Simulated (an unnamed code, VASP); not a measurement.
## BaS in VASP and in the unnamed code

```
Ba S
1.0
     3.92999    0.00000    0.00000
     0.00000    3.92999    0.00000
     0.00000    0.00000    3.92999
Ba S
1 1
Direct
  0.00000 0.00000 0.00000
  0.50000 0.50000 0.50000
```

Change from the starting cell: hydrostatic strain +2.5%.

Alike in both runs: task single point; functional r2SCAN; k mesh 6 × 6 × 6; no spin polarisation.

|  | VASP | unnamed code |
| --- | --- | --- |
| version | VASP 6.6.1 | unnamed code |
| potentials or method | VASP PAW PBE potentials, release 64 (Ba_sv, S) | plane waves, PAW |
| plane-wave cutoff (eV) | 520 | 500 |
| occupations | gaussian, width 0.01 eV | fixed |
| valence electrons in the cell | 16 | 16 |

```tsv
	VASP	unnamed code	unnamed code less VASP
gap on the k mesh at the Fermi level (eV)	1.91	2.00	+0.097
pressure (GPa)	-2.4	-3.1	-0.68
```

VASP's potentials were made for PBE, not for r2SCAN.

Neither program's run includes spin-orbit coupling.

Cost of the runs:

|  | VASP | unnamed code |
| --- | --- | --- |
| wall time | not given | 4 s |
| run on | 1 core | 4 threads |
| processor | Intel Xeon 6975P-C (Granite Rapids) | not recorded |
| launch command | `mpirun -np 1 vasp_std > vasp.out` | `dft run input.yaml --threads 4 --pin off --max-ram 3686MiB --backend cpu --events-out ev --progress --plain --runs-dir out` |

Each time is that of a single run on a shared host, so it is rough. A time includes anything else that the run computed. The unnamed code was a development build. These times show the scale of the cost.
